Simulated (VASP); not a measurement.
The system is La3Y2F.

```
CELL_PARAMETERS angstrom
6.61277 0.00000 0.00000
-3.30639 5.72683 0.00000
0.00000 0.00000 3.88115
ATOMIC_POSITIONS crystal
La 0.00000 0.50000 0.00000
La 0.50000 0.50000 0.00000
La 0.50000 0.00000 0.00000
Y 0.66667 0.33333 0.50000
Y 0.33333 0.66667 0.50000
F 0.00000 0.00000 0.50000
```

The cell was generated, and may not be a known phase.

| Item | Value |
| --- | --- |
| Program | VASP 6.6.1 |
| Task | relaxation of cell and atoms |
| Functional | PBE |
| Potentials or basis | VASP PAW PBE potentials, release 64 (La, Y_sv, F) |
| Cutoff | 600 eV |
| k mesh | 3 × 3 × 4 |
| Occupations | gaussian, width 0.1 eV |
| Spin | no spin polarisation |

At the start: pressure 22.2 GPa; volume 24.50 Å³/atom.

**Question.** Where does the relaxation end?

**Answer.** Over 12 steps the energy falls by 918.8 meV/atom and the volume is 36.04 Å³/atom (+47.1 %); space group P6/mmm (No. 191, to 0.1 Å) before and after.

The path:
```tsv
step	energy change (eV)	largest force (eV/Å)	pressure (GPa)	volume (Å³)
1	0.0000	0.0000	22.19	146.98
2	-5.0582	0.0000	1.27	230.83
3	-5.1391	0.0000	-0.09	243.89
4	-5.1410	0.0000	-0.38	246.99
5	-5.2173	0.0000	-0.38	244.19
6	-5.3959	0.0000	-0.39	234.99
7	-5.4554	0.0000	-0.90	213.43
8	-5.4961	0.0000	-0.64	224.76
9	-5.4979	0.0000	-0.66	223.86
10	-5.5021	0.0000	0.61	211.39
11	-5.5117	0.0000	0.02	216.98
12	-5.5127	0.0000	0.01	216.26
```

Final structure:
```yaml
crystal:
  lattice:
    - [6.69460, 0.00000, 0.00000]
    - [-3.34730, 5.79769, 0.00000]
    - [0.00000, 0.00000, 5.57178]
  atoms:
    - { symbol: La, position: [0.00000, 0.50000, 0.00000] }
    - { symbol: La, position: [0.50000, 0.50000, 0.00000] }
    - { symbol: La, position: [0.50000, 0.00000, 0.00000] }
    - { symbol: Y, position: [0.66667, 0.33333, 0.50000] }
    - { symbol: Y, position: [0.33333, 0.66667, 0.50000] }
    - { symbol: F, position: [0.00000, 0.00000, 0.50000] }
```

Caveat: the k points lie up to 0.36 Å⁻¹ apart in the final cell, too coarse for converged energies and pressures of a metal; the volume moved by over 15 % at a fixed basis, so the end points are rough.

Run time: the PBE cell relaxation behind this (6 atoms in its input) took 44 min (wall time) on one MPI rank of Intel Xeon Platinum 8259CL (Skylake/Cascade Lake). The command was `mpirun -np 1 vasp_std > vasp.out`. The host was shared with other jobs, which can slow a run.
